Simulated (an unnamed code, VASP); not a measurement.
Two plane-wave programs on ZnO

```
Zn O
1.0
     3.27074    0.00000    0.00000
    -1.63537    2.83254    0.00000
     0.00000    0.00000   17.50000
Zn O
2 2
Direct
  0.33333 0.66667 0.25714
  0.33333 0.66667 0.48686
  0.66667 0.33333 0.25714
  0.66667 0.33333 0.48686
```

Alike in both runs: task single point; functional PBE; dispersion D3(BJ); k mesh 9 × 9 × 1; occupations gaussian, width 0.05 eV; no spin polarisation.

|  | VASP | unnamed code |
| --- | --- | --- |
| version | VASP 6.6.1 | unnamed code |
| potentials or method | VASP PAW PBE potentials, release 64 (Zn, O), cutoff 520 eV | scalar-relativistic, plane waves, PAW |
| valence electrons in the cell | 36 | 36 |

|  | VASP | unnamed code | unnamed code less VASP |
| --- | --- | --- | --- |
| gap on the k mesh at the Fermi level (eV) | 1.31 | 1.31 | -0.002 |
| least direct gap on the mesh (eV) | 1.31 | 1.31 | -0.002 |
| rms of the force components (eV/Å) | 0.026 | 0.026 | -0.0003 |

Cost of the runs:

- unnamed code: 3.7 s of wall time on 1 thread of an Arm Neoverse V2, started by `dft run input.yaml --threads 1 --pin off --max-ram 3072MiB --backend cpu --events-out ev --progress --plain --runs-dir out`.

Each run was timed once on a host shared with other jobs, which can slow it. A time includes anything else that the run computed. The unnamed code was a development build.
